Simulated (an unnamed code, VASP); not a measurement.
# One calculation of AgCl, two programs

```xyz
4
Lattice="-2.8299 0.0282 -2.7762 -2.7955 -2.8014 -0.0062 -5.6231 2.8396 2.7113" Properties=species:S:1:pos:R:3 pbc="T T T"
Ag   -5.7933   -2.8327   -2.8707
Ag   -5.5493    0.0359    0.0970
Cl   -2.5925    0.2888   -0.0129
Cl   -8.5632   -0.1657   -0.1026
```

Change from the starting cell: cell x2, atoms moved at random (sigma 0.15 Å) and cell strained at random (1.5 %), then relaxed without symmetry.

Alike in both runs: task relaxation of cell and atoms; functional PBE; k mesh 6 × 6 × 6; occupations gaussian, width 0.1 eV; no spin polarisation.

```csv
,VASP,unnamed code
version,VASP 6.6.1,unnamed code
potentials or method,"VASP PAW PBE potentials, release 64 (Ag, Cl)","scalar-relativistic, plane waves, PAW"
plane-wave cutoff (eV),500,420
valence electrons in the cell,36,52
```

|  | VASP | unnamed code | unnamed code less VASP |
| --- | --- | --- | --- |
| gap on the k mesh at the Fermi level, each at its own relaxed structure (eV) | 1.05 | 0.98 | -0.067 |
| relaxed volume (Å³/atom) | 22.57 | 22.38 | -0.194 |
| relaxed length of the cell vector where the two differ most in proportion (Å) | 6.930 | 6.878 | -0.0525 |

VASP's potentials hold 36 valence electrons a cell and the unnamed code's 52, so a difference there can come from the potentials and not from the codes.

Time and hardware:

|  | VASP | unnamed code |
| --- | --- | --- |
| wall time | not given | 231 s |
| run on | 1 core | 1 thread |
| processor | Intel Xeon 6975P-C (Granite Rapids) | Intel Xeon at 2.5 GHz (Skylake/Cascade Lake) |
| launch command | `mpirun -np 1 vasp_std > vasp.out` | `dft run input.yaml --threads 1 --pin off --max-ram 2560MiB --backend cpu --events-out ev --progress --plain --runs-dir out` |

Each run was timed once on a host shared with other jobs, which can slow it. The unnamed code's time covers its whole relaxation, of 5 steps. The unnamed code was a development build. These times show the scale of the cost.
